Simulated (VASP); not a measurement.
Write the native input for VASP 6.6.1 that does the following.

```
Task                   : relaxation of cell and atoms
Functional             : PBE
Potentials or basis    : VASP PAW PBE potentials, release 64 (Cl)
Cutoff                 : 500 eV
k mesh                 : 7 × 7 × 7
Occupations            : fermi-dirac, width 0.02 eV
Spin                   : no spin polarisation
Dipole correction      : no
Further INCAR settings : ALGO = Normal; EDIFF = 1e-07; IBRION = 2; EDIFFG = -0.03; NSW = 80; ISIF = 3
```

The structure of Cl lies in POSCAR:

```
Cl
1.0
    1.7750000000      1.7750000000      1.7750000000
   -1.7750000000      1.7750000000      1.7750000000
   -1.7750000000     -1.7750000000      1.7750000000
Cl
1
Direct
    0.0000000000      0.0000000000      0.0000000000
```

These files were run (other wordings do the same):

INCAR

```
  ALGO = Normal
  EDIFF = 1E-7
  EDIFFG = -0.03
  ENCUT = 500
  GGA = PE
  GGA_COMPAT = F
  IBRION = 2
  ISIF = 3
  ISMEAR = -1
  LASPH = T
  LCHARG = F
  LREAL = F
  LWAVE = F
  NELM = 120
  NELMIN = 4
  NSW = 80
  PREC = Accurate
  SIGMA = 0.02
```

KPOINTS

```
k-points
0
Gamma
  7 7 7
```

Potentials or basis: VASP PAW PBE potentials, release 64 (Cl).

Command:

```sh
$ cat potpaw_PBE.64/Cl/POTCAR > POTCAR
$ mpirun -np 1 vasp_std > vasp.out
```

Results of the run:

* Relaxed volume: 21.32 Å³/atom
* Relaxed cell: a = 3.025 Å, b = 3.025 Å, c = 3.025 Å, α = 70.53°, β = 109.47°, γ = 70.53°
* Space group after relaxing (to 0.1 Å): Im-3m (No. 229)
* Energy gained by relaxing: 5.1 meV/atom
* Ionic steps: 3
* Pressure after relaxing: 0.0 GPa
* Band gap on the k mesh: zero (an odd number of electrons rules out a gap without spin polarisation)

Caveat: an odd number of electrons without spin polarisation forces a metal; a magnetic or distorted state may lie lower.

Run time: 5.9 s on 1 thread of Intel Xeon 8481C, with other jobs on the host, peak memory 0.13 GiB.
